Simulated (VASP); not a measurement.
# W (Fm-3m) in VASP: elastic constants with PBEsol

Aim: the elastic constants of W with PBEsol.

Program: VASP 6.6.1. These are calculated values, not measurements. Logs are shortened: lines on timing, memory, paths and dates and some standing lists are left out, and cuts for length are marked.

## Step 1: The cell of the first run

Symmetry: Fm-3m, No. 225, cubic system. Conventional cell: a = 4.060 Å, b = 4.060 Å, c = 4.060 Å, α = 90.00°, β = 90.00°, γ = 90.00°. W (site symmetry m-3m) has 12 W at 2.87 Å within 3.8 Å.

This isn't the form of W at room conditions, which is bcc.

## Step 2: Elastic constants, PBEsol

Input file INCAR:

```
SYSTEM = W
PREC     = Accurate       ! precision mode
ENCUT    = 600            ! plane-wave cutoff, eV
EDIFF    = 1E-8           ! SCF threshold, eV
ISMEAR   = -1             ! smearing method
SIGMA    = 0.05           ! smearing width, eV
LREAL    = .FALSE.        ! projectors in reciprocal space
LASPH    = .TRUE.         ! aspherical terms in the spheres
NELM     = 80             ! most SCF steps
ALGO     = Normal         ! electronic algorithm
ISIF     = 3              ! what is computed and relaxed
LWAVE    = .FALSE.        ! write WAVECAR
LCHARG   = .TRUE.         ! write CHGCAR
GGA      = PS             ! functional
IBRION   = 6              ! ionic algorithm
NFREE    = 2            
POTIM    = 0.015          ! step
NSW      = 1              ! ionic steps
```

Input file KPOINTS:

```
Automatic mesh
0
G
  18 18 18
  0 0 0
```

Input file POSCAR:

```
W
1.0
    0.0000000000      2.0300000000      2.0300000000
    2.0300000000      0.0000000000      2.0300000000
    2.0300000000      2.0300000000      0.0000000000
W
1
Direct
    0.0000000000      0.0000000000      0.0000000000
```

Potentials or basis: VASP PAW PBE potentials, release 64 (W_sv).

On the command line:

```
$ cat potpaw_PBE.64/W_sv/POTCAR > POTCAR
$ mpirun -np 1 vasp_std > vasp.out
```

OUTCAR:

```text
SYSTEM = W
   PREC = Accurate
   ENCUT = 600
   EDIFF = 1E-8
   ISMEAR = -1
   LREAL = .FALSE.
   LASPH = .TRUE.
   NELM = 80
   ISIF = 3
   GGA = PS
   IBRION = 6
   NFREE = 2
   POTIM = 0.015
   NSW = 1

 ion  position               nearest neighbor table
   1  0.000  0.000  0.000-

  LATTYP: Found a face centered cubic cell.
 ALAT       =     4.0600000000

  Lattice vectors:

 A1 = (   0.0000000000,   2.0300000000,   2.0300000000)
 A2 = (   2.0300000000,   0.0000000000,   2.0300000000)
 A3 = (   2.0300000000,   2.0300000000,   0.0000000000)

Analysis of symmetry for initial positions (statically):
=====================================================================
 Subroutine PRICEL returns:
 Original cell was already a primitive cell.

 Routine SETGRP: Setting up the symmetry group for a
 face centered cubic supercell.

 Subroutine GETGRP returns: Found 48 space group operations
 (whereof 48 operations were pure point group operations)
 out of a pool of 48 trial point group operations.

The static configuration has the point symmetry O_h .

Analysis of symmetry for dynamics (positions and initial velocities):
=====================================================================
 Subroutine PRICEL returns:
 Original cell was already a primitive cell.

 Routine SETGRP: Setting up the symmetry group for a
 face centered cubic supercell.

 Subroutine GETGRP returns: Found 48 space group operations
 (whereof 48 operations were pure point group operations)
 out of a pool of 48 trial point group operations.

The dynamic configuration has the point symmetry O_h .

 Subroutine INISYM returns: Found 48 space group operations
 (whereof 48 operations are pure point group operations),
 and found     1 'primitive' translations

----------------------------------------------------------------------------------------

                                     Primitive cell

  volume of cell :      16.7309

  direct lattice vectors                    reciprocal lattice vectors
     0.000000000  2.030000000  2.030000000    -0.246305419  0.246305419  0.246305419
     2.030000000  0.000000000  2.030000000     0.246305419 -0.246305419  0.246305419
     2.030000000  2.030000000  0.000000000     0.246305419  0.246305419 -0.246305419

  length of vectors
     2.870853532  2.870853532  2.870853532     0.426613499  0.426613499  0.426613499

  position of ions in fractional coordinates (direct lattice)
     0.000000000  0.000000000  0.000000000

  ion indices of the primitive-cell ions
   primitive index   ion index
                 1           1

----------------------------------------------------------------------------------------

 KPOINTS: Automatic mesh

Automatic generation of k-mesh.
 Grid dimensions read from file:
 generate k-points for:   18   18   18

 Generating k-lattice:

  Cartesian coordinates                     Fractional coordinates (reciprocal lattice)
    -0.013683634  0.013683634  0.013683634     0.055555556  0.000000000  0.000000000
     0.013683634 -0.013683634  0.013683634     0.000000000  0.055555556  0.000000000
     0.013683634  0.013683634 -0.013683634     0.000000000  0.000000000  0.055555556

  Length of vectors
     0.023700750  0.023700750  0.023700750

  Shift w.r.t. Gamma in fractional coordinates (k-lattice)
     0.000000000  0.000000000  0.000000000

 Subroutine IBZKPT returns following result:
 ===========================================

 Found    195 irreducible k-points:

 Following reciprocal coordinates:
            Coordinates               Weight
  0.000000  0.000000  0.000000      1.000000
[... 88 lines left out ...]
  free energy    TOTEN  =       -13.28747017 eV

  energy without entropy =      -13.27665134  energy(sigma->0) =      -13.28206075

------------------------ aborting loop because EDIFF is reached ----------------------------------------

  FORCE on cell =-STRESS in cart. coord.  units (eV):
  Direction    XX          YY          ZZ          XY          YZ          ZX
  --------------------------------------------------------------------------------------
  -------------------------------------------------------------------------------------
  Total       -1.2640358     -1.2640358     -1.2640358      0.0000000     -0.0000000      0.0000000
  in kB     -121.0463933   -121.0463933   -121.0463933      0.0000000     -0.0000000      0.0000000
  external PRESSURE =    -121.0463933 kB  Pullay stress =       0.0000000 kB
[... 86 lines left out ...]
  FREE ENERGIE OF THE ION-ELECTRON SYSTEM (eV)
  ---------------------------------------------------
  free  energy   TOTEN  =       -13.3059394339 eV

  energy  without entropy=      -13.2955822586  energy(sigma->0) =      -13.30076085

 E-fermi :   9.8614     XC(G=0): -13.3668

 val. band max:        9.8612798999   @ k =  -0.2778   0.0000   0.1111
 cond. band min:       9.8626876540   @ k =   0.1667   0.0000   0.1111
 fundamental gap:      0.0014077541
 Fermi energy:         9.8613591141

 k-point     1 :       0.0000    0.0000    0.0000
  band No.  band energies     occupation
      1     -63.8466      2.00000
      2     -27.5230      2.00000
      3     -27.5075      2.00000
      4     -27.5075      2.00000
      5       1.0314      2.00000
      6       9.2109      2.00000
      7       9.3973      1.99981
      8       9.3973      1.99981
      9      12.1549      0.00000
     10      12.4380      0.00000
     11      22.6430      0.00000
[... 310 lines left out ...]
  band No.  band energies     occupation
      1     -63.8017      2.00000
      2     -28.0181      2.00000
      3     -27.6230      2.00000
      4     -27.5573      2.00000
      5       3.1907      2.00000
      6       8.2720      2.00000
      7       9.6417      1.97559
      8       9.9602      0.24348
      9      11.9038      0.00000
     10      12.7868      0.00000
     11      23.1067      0.00000

 [... further k-points ...]

[... ionic steps 4 to 12 ...]

--------------------------------------- Ionic step       13  -------------------------------------------

 number of electron      14.0000001 magnetization

------------------------ aborting loop because EDIFF is reached ----------------------------------------
[... 65 lines left out ...]
--------------------------------------- Ionic step       15  -------------------------------------------

 number of electron      14.0000001 magnetization

 Free energy of the ion-electron system (eV)
  ---------------------------------------------------
  ext. energy  EPLUGINS =         0.00000000
  ---------------------------------------------------
  free energy    TOTEN  =       -13.28746978 eV

  energy without entropy =      -13.27665096  energy(sigma->0) =      -13.28206037

 E-fermi :  10.0491     XC(G=0): -13.4493

 val. band max:       10.0342407986   @ k =  -0.3889   0.3889   0.0556
 cond. band min:      10.0505862006   @ k =  -0.1667   0.0556   0.0000
 fundamental gap:      0.0163454020
 Fermi energy:        10.0491224375

 k-point     1 :       0.0000    0.0000    0.0000
  band No.  band energies     occupation
      1     -63.6168      2.00000
      2     -27.2660      2.00000
      3     -27.2660      2.00000
      4     -27.2660      2.00000
      5       1.1521      2.00000
      6       9.5161      1.99995
      7       9.5161      1.99995
      8       9.5161      1.99995
      9      12.5460      0.00000
     10      12.5460      0.00000
     11      22.8593      0.00000
[... 350 lines left out ...]
  FREE ENERGIE OF THE ION-ELECTRON SYSTEM (eV)
  ---------------------------------------------------
  free  energy   TOTEN  =       -13.2874697825 eV

  energy  without entropy=      -13.2766509598  energy(sigma->0) =      -13.28206037

 INTERNAL STRAIN TENSORS FROM STRAINED CELLS
 ============================================

 INTERNAL STRAIN TENSOR FOR ION    1 for displacements in x,y,z  (eV/Angst):
          X           Y           Z          XY          YZ          ZX
  --------------------------------------------------------------------------------
  x     0.00000    -0.00000     0.00000     0.00000     0.00000     0.00000
  y    -0.00000     0.00000     0.00000    -0.00000    -0.00000    -0.00000
  z     0.00000     0.00000    -0.00000     0.00000     0.00000    -0.00000

 INTERNAL STRAIN TENSORS FROM DISPLACED ATOMS
 ============================================

 INTERNAL STRAIN TENSOR FOR ION    1 for displacements in x,y,z  (eV/Angst):
          X           Y           Z          XY          YZ          ZX
  --------------------------------------------------------------------------------
  x     0.00000     0.00000     0.00000     0.00000     0.00000     0.00000
  y     0.00000     0.00000     0.00000     0.00000     0.00000     0.00000
  z     0.00000     0.00000     0.00000     0.00000     0.00000     0.00000

 Eigenvectors and eigenvalues of the dynamical matrix
 ----------------------------------------------------

   1 f  =    0.000000 THz     0.000000 2PiTHz    0.000000 cm-1     0.000000 meV
             X         Y         Z           dx          dy          dz
      0.000000  0.000000  0.000000     0.707107   -0.707107    0.000000

   2 f  =    0.000000 THz     0.000000 2PiTHz    0.000000 cm-1     0.000000 meV
             X         Y         Z           dx          dy          dz
      0.000000  0.000000  0.000000    -0.707107   -0.707107    0.000000

   3 f  =    0.000000 THz     0.000000 2PiTHz    0.000000 cm-1     0.000000 meV
             X         Y         Z           dx          dy          dz
      0.000000  0.000000  0.000000     0.000000    0.000000    1.000000

--------------------------------------------------------------------------------------------------------

 ELASTIC MODULI CONTR FROM IONIC RELAXATION (kBar)
 Direction    XX          YY          ZZ          XY          YZ          ZX
 --------------------------------------------------------------------------------
 XX           0.0000      0.0000      0.0000      0.0000      0.0000      0.0000
 YY           0.0000      0.0000      0.0000      0.0000      0.0000      0.0000
 ZZ           0.0000      0.0000      0.0000      0.0000      0.0000      0.0000
 XY           0.0000      0.0000      0.0000      0.0000      0.0000      0.0000
 YZ           0.0000      0.0000      0.0000      0.0000      0.0000      0.0000
 ZX           0.0000      0.0000      0.0000      0.0000      0.0000      0.0000
 --------------------------------------------------------------------------------

 TOTAL ELASTIC MODULI (kBar)
 Direction    XX          YY          ZZ          XY          YZ          ZX
 --------------------------------------------------------------------------------
 XX         663.9082   3661.1565   3661.1565      0.0000      0.0000     -0.0000
 YY        3661.1565    663.9082   3661.1565      0.0000      0.0000     -0.0000
 ZZ        3661.1565   3661.1565    663.9082      0.0000      0.0000      0.0000
 XY           0.0000      0.0000      0.0000  -1593.8801     -0.0000      0.0000
 YZ           0.0000      0.0000      0.0000     -0.0000  -1593.8801      0.0000
 ZX          -0.0000     -0.0000      0.0000      0.0000      0.0000  -1593.8801
 --------------------------------------------------------------------------------
```

Run time: 37 min. Hardware: 1 thread of Oxide Virtual Turin-like, shared host; peak memory 0.62 GiB.

Results:

```yaml
Elastic_constants_C11_C12_C44: 54, 354, -159 GPa
Voigt_bulk_modulus: 254 GPa
```

Elastic tensor in Voigt notation (GPa, in the Cartesian axes of the cell as first typed):
```
  54  354  354    0    0    0
 354   54  354    0    0    0
 354  354   54    0    0    0
   0    0    0 -159    0    0
   0    0    0    0 -159    0
   0    0    0    0    0 -159
```

Clamped-ion elastic tensor (GPa):
```
  54  354  354    0    0    0
 354   54  354    0    0    0
 354  354   54    0    0    0
   0    0    0 -159    0    0
   0    0    0    0 -159    0
   0    0    0    0    0 -159
```

Pressure term: the cell is under a tension of 12.1 GPa (a pressure of −12.1 GPa), the mean of the first three numbers on the first "in kB" line of OUTCAR. VASP's IBRION = 6 tables leave the pressure out of the nine constants of the upper-left block (C11, C12, …, C33). This is a convention, and it matters only for a stressed cell: the moduli and the test of stability need the slopes of stress against strain, which include it. So 12.1 GPa was taken from those nine, and the others, such as C44, are unchanged. That makes C11 54 GPa in place of 66, and the Voigt bulk modulus 254 GPa in place of 266. The table in the OUTCAR excerpt is as VASP printed it.

Caveat: the cell is under stress, which shifts elastic constants; the elastic tensor has a negative eigenvalue, so either the cell is unstable as it stands or the mesh is too thin; the PAW data sets were made with another functional, which shifts forces and pressure a little; spin-orbit coupling is left out, which moves the levels of the heavy elements.
